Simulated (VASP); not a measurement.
# As in VASP: single point with PBE+D4

Aim: the single point of As with PBE+D4.

All numbers are computed with VASP 6.6.1; they aren't measurements. Logs are shortened: lines on timing, memory, paths and dates and some standing lists are left out, and cuts for length are marked.

**1. The cell of the first run**

The cell holds a slab with vacuum, 2 atoms: a = 3.595 Å, b = 3.595 Å, c = 22.480 Å, α = 90.00°, β = 90.00°, γ = 120.00°.

**2. Single point, PBE+D4**

Contents of INCAR:

```
  ALGO = Normal
  DIPOL = 0.5 0.5 0.632
  EDIFF = 1E-6
  ENCUT = 400
  GGA = PE
  GGA_COMPAT = F
  IDIPOL = 3
  ISIF = 2
  ISMEAR = 0
  IVDW = 13
  LASPH = T
  LCHARG = F
  LDIPOL = T
  LREAL = F
  LWAVE = F
  NBANDS = 12
  NELM = 120
  NELMDL = -8
  PREC = Accurate
  SIGMA = 0.04
```

Contents of KPOINTS:

```
k-points
0
Gamma
  12 12 1
```

Contents of POSCAR:

```
As
1.0
    3.5953302845      0.0000000000      0.0000000000
   -1.7976651423      3.1136473614      0.0000000000
    0.0000000000      0.0000000000     22.4800000000
As
2
Direct
    0.0000000000      0.0000000000      0.6007127356
    0.6666666667      0.3333333333      0.6625186871
```

Potentials or basis: VASP PAW PBE potentials, release 64 (As).

Command:

```sh
> cat potpaw_PBE.64/As/POTCAR > POTCAR
> mpirun -np 1 vasp_std > vasp.out
```

OUTCAR:

```text
EDIFF = 1E-6
   ENCUT = 400
   GGA = PE
   ISIF = 2
   ISMEAR = 0
   IVDW = 13
   LASPH = T
   LREAL = F
   NELM = 120
   NELMDL = -8
   PREC = Accurate

 ion  position               nearest neighbor table
   1  0.000  0.000  0.601-   2 2.50   2 2.50   2 2.50
   2  0.667  0.333  0.663-   1 2.50   1 2.50   1 2.50

  LATTYP: Found a hexagonal cell.
 ALAT       =     3.5953302845
 C/A-ratio  =     6.2525549035

  Lattice vectors:

 A1 = (   3.5953302845,   0.0000000000,   0.0000000000)
 A2 = (  -1.7976651423,   3.1136473614,   0.0000000000)
 A3 = (   0.0000000000,   0.0000000000,  22.4800000000)

Analysis of symmetry for initial positions (statically):
=====================================================================
 Subroutine PRICEL returns:
 Original cell was already a primitive cell.

 Routine SETGRP: Setting up the symmetry group for a
 hexagonal supercell.

 Subroutine GETGRP returns: Found 12 space group operations
 (whereof  6 operations were pure point group operations)
 out of a pool of 24 trial point group operations.

The static configuration has the point symmetry C_3v.
 The point group associated with its full space group is D_3d.

Analysis of symmetry for dynamics (positions and initial velocities):
=====================================================================
 Subroutine PRICEL returns:
 Original cell was already a primitive cell.

 Routine SETGRP: Setting up the symmetry group for a
 hexagonal supercell.

 Subroutine GETGRP returns: Found 12 space group operations
 (whereof  6 operations were pure point group operations)
 out of a pool of 24 trial point group operations.

The dynamic configuration has the point symmetry C_3v.
 The point group associated with its full space group is D_3d.

 Subroutine INISYM returns: Found 12 space group operations
 (whereof  6 operations are pure point group operations),
 and found     1 'primitive' translations

----------------------------------------------------------------------------------------

                                     Primitive cell

  volume of cell :     251.6544

  direct lattice vectors                    reciprocal lattice vectors
     3.595330285  0.000000000  0.000000000     0.278138563  0.160583374  0.000000000
    -1.797665142  3.113647361  0.000000000     0.000000000  0.321166749  0.000000000
     0.000000000  0.000000000 22.480000000     0.000000000  0.000000000  0.044483986

  length of vectors
     3.595330285  3.595330285 22.480000000     0.321166749  0.321166749  0.044483986

  position of ions in fractional coordinates (direct lattice)
     0.000000000  0.000000000  0.600712736
     0.666666667  0.333333333  0.662518687

  ion indices of the primitive-cell ions
   primitive index   ion index
                 1           1
                 2           2

----------------------------------------------------------------------------------------

 KPOINTS: k-points

Automatic generation of k-mesh.
 Grid dimensions read from file:
 generate k-points for:   12   12    1

 Generating k-lattice:

  Cartesian coordinates                     Fractional coordinates (reciprocal lattice)
     0.023178214  0.013381948  0.000000000     0.083333333  0.000000000  0.000000000
     0.000000000  0.026763896  0.000000000     0.000000000  0.083333333  0.000000000
     0.000000000  0.000000000  0.044483986     0.000000000  0.000000000  1.000000000

  Length of vectors
     0.026763896  0.026763896  0.044483986

  Shift w.r.t. Gamma in fractional coordinates (k-lattice)
     0.000000000  0.000000000  0.000000000

 Subroutine IBZKPT returns following result:
 ===========================================

 Found     19 irreducible k-points:

 Following reciprocal coordinates:
            Coordinates               Weight
  0.000000  0.000000  0.000000      1.000000
  0.083333 -0.000000  0.000000      6.000000
  0.166667  0.000000  0.000000      6.000000
  0.250000  0.000000  0.000000      6.000000
  0.333333  0.000000  0.000000      6.000000
  0.416667 -0.000000  0.000000      6.000000
[... 11 lines left out ...]
  0.333333  0.250000  0.000000     12.000000
  0.333333  0.333333  0.000000      2.000000
   k-points           NKPTS =     19   k-points in BZ     NKDIM =     19   number of bands    NBANDS=     12
   number of dos      NEDOS =    301   number of ions     NIONS =      2
   total plane-waves  NPLWV =  86400
   dimension x,y,z NGX =    24 NGY =   24 NGZ =  150
   dimension x,y,z NGXF=    48 NGYF=   48 NGZF=  300
   ions per type =               2
   NGX,Y,Z   is equivalent  to a cutoff of  11.10, 11.10, 11.09 a.u.
   NGXF,Y,Z  is equivalent  to a cutoff of  22.19, 22.19, 22.19 a.u.
 SYSTEM =  unknown system
   PREC   = accura    normal or accurate (medium, high low for compatibility)
   ISTART =      0    job   : 0-new  1-cont  2-samecut
   ICHARG =      2    charge: 1-file 2-atom 10-const
   ISPIN  =      1    spin polarized calculation?
   LNONCOLLINEAR =      F non collinear calculations
   LSORBIT =      F    spin-orbit coupling
   LASPH  =      T    aspherical Exc in radial PAW
   ENCUT  =  400.0 eV  29.40 Ry    5.42 a.u.   5.86  5.86 36.66*2*pi/ulx,y,z
   NELM   =    120;   NELMIN=  2; NELMDL= -8     # of ELM steps
   EDIFF  = 0.1E-05   stopping-criterion for ELM
   LREAL  =      F    real-space projection
   EDIFFG = 0.1E-04   stopping-criterion for IOM
   NSW    =      0    number of steps for IOM
   IBRION =     -1    ionic relax: 0-MD 1-quasi-New 2-CG
   NFREE  =      0    steps in history (QN), initial steepest desc. (CG)
   ISIF   =      2    stress and relaxation
   ISYM   =      2    0-nonsym 1-usesym 2-fastsym
   POTIM  = 0.5000    time-step for ionic-motion
   TEBEG  =    0.0;   TEEND  =   0.0 temperature during run
   PSTRESS=    0.0 pullay stress
   NELECT =      10.0000    total number of electrons
   NUPDOWN=      -1.0000    fix difference up-down
   EMIN   =  10.00;   EMAX   =-10.00  energy-range for DOS
   EFERMI =   0.00;   METHOD = LEGACY
   ISMEAR =     0;   SIGMA  =   0.04  broadening in eV -4-tet -1-fermi 0-gaus
   EFERMI_NEDOS =   21; number of points for ismear=-14 and -15
   IALGO  =     38    algorithm
   IMIX   =      4    mixing-type and parameters
     AMIX     =   0.40;   BMIX     =  1.00
     AMIX_MAG =   1.60;   BMIX_MAG =  1.00
  volume/ion in A,a.u.               =     125.83       849.12
  Fermi-wavevector in a.u.,A,eV,Ry     =   0.558650  1.055696  4.246243  0.312090
  Thomas-Fermi vector in A             =   1.593764
   LORBIT       =      0    0 simple, 1 ext, 2 COOP (PROOUT), +10 PAW based schemes
   GGA     = PE    functional components
   LHFCALC =     F    Hartree Fock is set to
   AEXX    =    0.0000 exact exchange contribution
   IVDW    =    13    specifies the selected vdW correction
   LEPSILON=     F    determine dielectric tensor
   LRPA    =     F    only Hartree local field effects (RPA)
 non-spin polarized calculation
 Gauss-broadening in eV      SIGMA  =   0.04
  energy-cutoff  :      400.00
  volume of cell :      251.65
 maximum number of plane-waves:      4600
 NGX is ok and might be reduce to    24

 number of electron      10.0000000 magnetization

 dipolmoment           0.000000      0.000000     -0.000000 electrons x Angstroem

 number of electron       9.9999998 magnetization

 dipolmoment           0.000000      0.000000      0.000001 electrons x Angstroem

 Free energy of the ion-electron system (eV)
  ---------------------------------------------------
  ext. energy  EPLUGINS =         0.00000000
  ---------------------------------------------------
  free energy    TOTEN  =        -9.33208788 eV

  energy without entropy =       -9.33208788  energy(sigma->0) =       -9.33208788

 E-fermi :  -3.4625     XC(G=0):  -2.3347

 val. band max:       -3.6977378051   @ k =   0.0000   0.0000   0.0000
 cond. band min:      -2.0705395761   @ k =   0.3333   0.0000   0.0000
 fundamental gap:      1.6271982289
 Fermi energy:        -3.4625201033

 k-point     1 :       0.0000    0.0000    0.0000
  band No.  band energies     occupation
      1     -17.2236      2.00000
      2     -10.8489      2.00000
      3      -4.2370      2.00000
      4      -3.6977      2.00000
      5      -3.6977      2.00000
      6      -1.7215      0.00000
      7      -0.1718      0.00000
      8      -0.1718      0.00000
      9       1.1637      0.00000
     10       1.3974      0.00000
     11       1.9955      0.00000
     12       2.4295      0.00000

 k-point     2 :       0.0833   -0.0000    0.0000
  band No.  band energies     occupation
      1     -17.1307      2.00000
      2     -10.8354      2.00000
      3      -4.5960      2.00000
      4      -4.1916      2.00000
      5      -3.9061      2.00000
      6      -1.0995      0.00000
      7      -0.2787      0.00000
      8       0.0425      0.00000
      9       1.2958      0.00000
     10       1.5083      0.00000
     11       2.1025      0.00000
     12       2.5407      0.00000

 k-point     3 :       0.1667    0.0000    0.0000
  band No.  band energies     occupation
      1     -16.8548      2.00000
      2     -10.8437      2.00000
      3      -5.9243      2.00000
      4      -4.3678      2.00000
      5      -4.0937      2.00000
      6      -1.4207      0.00000
      7       0.4180      0.00000
      8       0.4645      0.00000
      9       1.6288      0.00000
     10       1.8493      0.00000
     11       2.4140      0.00000
     12       2.8570      0.00000
[... 211 lines left out ...]
 k-point    18 :       0.3333    0.2500    0.0000
  band No.  band energies     occupation
      1     -14.2817      2.00000
      2     -13.0493      2.00000
      3      -7.8615      2.00000
      4      -6.1516      2.00000
      5      -5.2340      2.00000
      6      -1.4288      0.00000
      7       0.4320      0.00000
      8       1.0143      0.00000
      9       4.0565      0.00000
     10       4.6787      0.00000
     11       4.8936      0.00000
     12       5.3696      0.00000

 k-point    19 :       0.3333    0.3333    0.0000
  band No.  band energies     occupation
      1     -13.6498      2.00000
      2     -13.6498      2.00000
      3      -8.0947      2.00000
      4      -5.6732      2.00000
      5      -5.6732      2.00000
      6      -1.6751      0.00000
      7       0.9143      0.00000
      8       0.9143      0.00000
      9       4.4020      0.00000
     10       5.2440      0.00000
     11       5.2440      0.00000
     12       6.0255      0.00000

------------------------ aborting loop because EDIFF is reached ----------------------------------------

 vacuum level on the upper side and lower side of the slab       (xc-potential included)        -0.008        -0.008

  DFT-D4 for vdW energy calculation

  Edisp (eV):   -0.48727

  FORCE on cell =-STRESS in cart. coord.  units (eV):
  Direction    XX          YY          ZZ          XY          YZ          ZX
  --------------------------------------------------------------------------------------
  -------------------------------------------------------------------------------------
  Total      -0.28460    -0.28460     0.13668     0.00000     0.00000    -0.00000
  in kB      -1.81195    -1.81195     0.87019     0.00000     0.00000    -0.00000
  external pressure =       -0.92 kB  Pullay stress =        0.00 kB

 VOLUME and BASIS-vectors are now :
 -----------------------------------------------------------------------------
  energy-cutoff  :      400.00
  volume of cell :      251.65
      direct lattice vectors                 reciprocal lattice vectors
     3.595330285  0.000000000  0.000000000     0.278138563  0.160583374  0.000000000
    -1.797665142  3.113647361  0.000000000     0.000000000  0.321166749  0.000000000
     0.000000000  0.000000000 22.480000000     0.000000000  0.000000000  0.044483986

 POSITION                                       TOTAL-FORCE (eV/Angst)
 -----------------------------------------------------------------------------------
      0.00000      0.00000     13.50402         0.000000      0.000000     -0.096888
      1.79767      1.03788     14.89342        -0.000000     -0.000000      0.096888
 -----------------------------------------------------------------------------------
    total drift:                               -0.000000      0.000000      0.000008

  FREE ENERGIE OF THE ION-ELECTRON SYSTEM (eV)
  ---------------------------------------------------
  free  energy   TOTEN  =        -9.8193589659 eV

  energy  without entropy=       -9.8193589659  energy(sigma->0) =       -9.81935897

 vacuum level on the upper side and lower side of the slab         1.667         1.667
```

It took 65 s on 1 thread of Intel Xeon (Emerald Rapids), shared host; peak memory 0.27 GiB.

What came out:

```
Free energy                : -9.8194 eV
Largest force              : 0.097 eV/Å
Band gap on the k mesh     : 1.63 eV (least direct gap 1.98 eV)
Dispersion energy per atom : -0.244 eV
```

Forces in eV/Å, atoms in the order of the input:
```
As   0.000  0.000 -0.097
As   0.000  0.000  0.097
```
